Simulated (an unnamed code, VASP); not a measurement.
**Two plane-wave programs on La**

File INCAR:

```
PREC = Accurate
ENCUT = 520
EDIFF = 1E-6
ISMEAR = -1
SIGMA = 0.05
LREAL = False
LASPH = True
NELM = 100
ALGO = Normal
ISIF = 2
LWAVE = False
LCHARG = False
GGA = RE
NBANDS = 30
```

Contents of KPOINTS:

```
Automatic mesh
0
Gamma
  5 5 2
```

File POSCAR:

```
La
1.0
    3.7700000000      0.0000000000      0.0000000000
   -1.8850000000      3.2649157723      0.0000000000
    0.0000000000      0.0000000000     12.1590000000
La
4
Direct
    0.6666666667      0.3333333333      0.2500000000
    0.3333333333      0.6666666667      0.7500000000
    0.0000000000      0.0000000000      0.5000000000
    0.0000000000      0.0000000000      0.0000000000
```

input.yaml

```yaml
crystal:
  lattice:
    - [3.77, 0.0, 0.0]
    - [-1.885, 3.2649157723, 0.0]
    - [0.0, 0.0, 12.159]
  atoms:
    - { symbol: La, position: [0.6666666667, 0.3333333333, 0.25] }
    - { symbol: La, position: [0.3333333333, 0.6666666667, 0.75] }
    - { symbol: La, position: [0.0, 0.0, 0.5] }
    - { symbol: La, position: [0.0, 0.0, 0.0] }
hamiltonian:
  xc: revpbe
  pseudopotentials: { kind: paw }
kpoints:
  mp_grid: { grid: [5, 5, 2] }
scf:
  occupations: { method: fermi_dirac, width: 0.05 }
  n_extra_bands: 10
output:
  forces: true
  stress: true
  eigenvalues: true
  dos: { projected: true, de: 0.05, nscf_kmesh: { grid: [8, 8, 3] } }
```

Alike in both runs: functional revPBE; k mesh 5 × 5 × 2; occupations fermi-dirac, width 0.05 eV; no spin polarisation.

|  | VASP | unnamed code |
| --- | --- | --- |
| version | VASP 6.6.1 | unnamed code |
| potentials or method | VASP PAW PBE potentials, release 64 (La) | unnamed-code PAW |
| plane-wave cutoff (eV) | 520 | 420 |
| valence electrons in the cell | 44 | 44 |
| task | single point | projected density of states |

|  | VASP | unnamed code | unnamed code less VASP |
| --- | --- | --- | --- |
| gap on the k mesh at the Fermi level (eV) | none | none | - |
| pressure (GPa) | 1.1 | 1.0 | -0.06 |
| traceless stress, the component that is largest in VASP (GPa) | -1.03 | -1.06 | -0.030 |

VASP's potentials were made for PBE, not for revPBE. A gap of «none» marks a metal or a gap that the smearing closes. The functional is the same, so the differences come from potentials, cutoffs and numerics.

The k mesh is coarse, so the values compare programs but aren't converged. Neither program's run includes spin-orbit coupling.

Time and hardware:

|  | VASP | unnamed code |
| --- | --- | --- |
| wall time | not given | 2.7 s |
| run on | 1 core | 2 threads |
| processor | Intel Xeon Platinum 8559C (Emerald Rapids) | Intel Xeon 6975P-C (Granite Rapids) |
| launch command | `mpirun -np 1 vasp_std > vasp.out` | `dft run input.yaml --threads 2 --pin off --max-ram 5632MiB --backend cpu --events-out ev --progress --plain --runs-dir out` |

Each time is that of a single run on a shared host, so it is rough. A run may also have computed things that aren't shown. The unnamed code was a development build.
